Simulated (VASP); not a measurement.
The system is Sn.

```
Sn
1.0
     0.00000    3.23334    3.23334
     3.23334    0.00000    3.23334
     3.23334    3.23334    0.00000
Sn
2
Direct
  0.00000 0.00000 0.00000
  0.25000 0.25000 0.25000
```

This isn't the form of Sn at room conditions, which is tetragonal (white tin).

```yaml
Program: VASP 6.6.1
Task: relaxation of cell and atoms
Functional: r2SCAN
Potentials_or_basis: VASP PAW PBE potentials, release 64 (Sn_d)
Cutoff: 550 eV
k_mesh: 6 × 6 × 6
Occupations: methfessel-paxton, width 0.05 eV
Spin: no spin polarisation
```

At the start: pressure 2.2 GPa; volume 33.80 Å³/atom.

**Question.** Where does the relaxation end?

**Answer.** Over 3 steps the energy falls by 10.6 meV/atom and the volume is 35.39 Å³/atom (+4.7 %); space group Fd-3m (No. 227, to 0.1 Å) before and after.

Step by step:
```csv
step,energy change (eV),largest force (eV/Å),pressure (GPa),volume (Å³)
1,0.0000,0.0000,2.24,67.61
2,-0.0169,0.0000,-0.86,72.34
3,-0.0212,0.0000,0.00,70.79
```

Final structure:
```cif
data_structure
_symmetry_space_group_name_H-M 'P 1'
_symmetry_Int_Tables_number 1
_cell_length_a 4.6433
_cell_length_b 4.6433
_cell_length_c 4.6433
_cell_angle_alpha 60.000
_cell_angle_beta 60.000
_cell_angle_gamma 60.000
_cell_volume 70.79
loop_
_atom_site_label
_atom_site_type_symbol
_atom_site_fract_x
_atom_site_fract_y
_atom_site_fract_z
_atom_site_occupancy
Sn1 Sn 0.00000 0.00000 0.00000 1
Sn2 Sn 0.25000 0.25000 0.25000 1
```

Caveat: the PAW data sets were made with another functional, which shifts forces and pressure a little.

The r2SCAN cell relaxation behind this (2 atoms in its input) took 6.2 min (wall time) on one MPI rank of Intel Xeon 8481C. Command: `mpirun -np 1 vasp_std > vasp.out`. The host was shared with other jobs, which can slow a run.
